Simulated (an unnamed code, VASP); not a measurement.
## In2O3: VASP beside the unnamed code

```
In O
1.0
     2.74350    1.58396    4.83667
    -2.74350    1.58396    4.83667
     0.00000   -3.16792    4.83667
In O
4 6
Direct
  0.35731 0.35731 0.35731
  0.14269 0.14269 0.14269
  0.64269 0.64269 0.64269
  0.85731 0.85731 0.85731
  0.54800 0.95200 0.25000
  0.25000 0.54800 0.95200
  0.95200 0.25000 0.54800
  0.45200 0.04800 0.75000
  0.75000 0.45200 0.04800
  0.04800 0.75000 0.45200
```

Alike in both runs: task single point; functional PBE; k mesh 6 × 6 × 6; occupations gaussian, width 0.1 eV; no spin polarisation.

|  | VASP | unnamed code |
| --- | --- | --- |
| version | VASP 6.6.1 | unnamed code |
| potentials or method | VASP PAW PBE potentials, release 64 (In_d, O) | scalar-relativistic, plane waves, PAW |
| plane-wave cutoff (eV) | 520 | 420 |
| valence electrons in the cell | 88 | 88 |

|  | VASP | unnamed code | unnamed code less VASP |
| --- | --- | --- | --- |
| gap on the k mesh at the Fermi level (eV) | 1.30 | 1.30 | +0.007 |
| least direct gap on the mesh (eV) | 1.34 | 1.34 | +0.007 |
| pressure (GPa) | 9.0 | 8.4 | -0.52 |
| traceless stress, the component that is largest in VASP (GPa) | -1.06 | -0.94 | +0.128 |
| rms of the force components (eV/Å) | 0.062 | 0.057 | -0.0055 |

Atom by atom the forces differ by 0.008 eV/Å (rms over components). The functional is the same, so the differences come from potentials, cutoffs and numerics.

How long it took:

- unnamed code: 6.3 s of wall time on 1 thread of an Intel Xeon 6975P-C (Granite Rapids), started by `dft run input.yaml --threads 1 --pin off --max-ram 2560MiB --backend cpu --events-out ev --progress --plain --runs-dir out`.

Each time is that of a single run on a host shared with other jobs, which can slow it. A time includes anything else that the run computed. The unnamed code was a development build.
